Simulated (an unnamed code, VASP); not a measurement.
Si3Bi in VASP and in the unnamed code

```
Si Bi
1.0
     1.63601   -2.32677    0.00000
     1.63601    2.32677    0.00000
     0.00000    0.00000    9.30523
Si Bi
3 1
Cartesian
  1.6360 0.0000 6.9856
  0.0000 0.0000 4.6526
  1.6360 0.0000 2.3196
  0.0000 0.0000 0.0000
```

Change from the starting cell: species swapped into the ReW3 type (Cmmm, No. 65).

Alike in both runs: task relaxation of cell and atoms; functional PBE; k mesh 6 × 6 × 2; occupations gaussian, width 0.1 eV; no spin polarisation.

|  | VASP | unnamed code |
| --- | --- | --- |
| version | VASP 6.6.1 | unnamed code |
| potentials or method | VASP PAW PBE potentials, release 64 (Si, Bi_d) | scalar-relativistic, plane waves, PAW |
| plane-wave cutoff (eV) | 600 | 420 |
| valence electrons in the cell | 27 | 27 |

```csv
,VASP,unnamed code,unnamed code less VASP
"gap on the k mesh at the Fermi level, each at its own relaxed structure (eV)",none,none,-
relaxed volume (Å³/atom),20.43,20.14,-0.286
relaxed length of the cell vector where the two differ most in proportion (Å),8.384,8.170,-0.2137
```

A gap of «none» marks a metal or a gap that the smearing closes.

The k mesh is coarse, so the values compare programs but aren't converged. Neither program's run includes spin-orbit coupling. Noted on VASP's run: the volume moved by over 15 %; too few bands were computed for a metal, which touches its energy and stress.

Time and hardware:

- unnamed code: 21 s of wall time on 1 thread of an Intel Xeon 6975P-C (Granite Rapids), started by `dft run input.yaml --threads 1 --pin off --max-ram 2560MiB --backend cpu --events-out ev --progress --plain --runs-dir out`.

Each time is that of a single run on a shared host, so it is rough. The unnamed code's time covers its whole relaxation, of 18 steps. The unnamed code was a development build.
